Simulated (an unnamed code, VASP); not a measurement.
## I: VASP beside the unnamed code

```
I
1.0
     2.95571    0.00000    0.00000
     0.00000    3.92300    0.00000
     0.00000    0.00000    4.80767
I
1
Direct
  0.00000 0.00000 0.00000
```

Alike in both runs: functional PBE; k mesh 18 × 14 × 12; occupations gaussian, width 0.1 eV; no spin polarisation.

The unnamed code relaxed the structure, and its values are those at the end. VASP's run is a single point on that final structure, the one shown.

|  | VASP | unnamed code |
| --- | --- | --- |
| version | VASP 6.6.1 | unnamed code |
| potentials or method | VASP PAW PBE potentials, release 64 (I) | scalar-relativistic, plane waves, PAW |
| plane-wave cutoff (eV) | 500 | 420 |
| valence electrons in the cell | 7 | 17 |

```csv
,VASP,unnamed code,unnamed code less VASP
gap on the k mesh at the Fermi level (eV),none,none,-
pressure (GPa),0.0,0.0,+0.04
```

A gap of «none» marks a metal or a gap that the smearing closes. With one functional, cell and mesh, what is left measures potentials, basis and numerics. VASP's potentials hold 7 valence electrons a cell and the unnamed code's 17, so a difference there can come from the potentials and not from the codes.

Spin-orbit coupling is off throughout.

Run times:

- unnamed code: 181 s of wall time on 1 thread of an Intel Xeon at 2.5 GHz (Skylake/Cascade Lake), started by `dft run input.yaml --threads 1 --pin off --max-ram 2560MiB --backend cpu --events-out ev --progress --plain --runs-dir out`.

Each time is that of a single run on a host shared with other jobs, which can slow it. The unnamed code's time covers its whole relaxation, of 4 steps. The unnamed code was a development build.
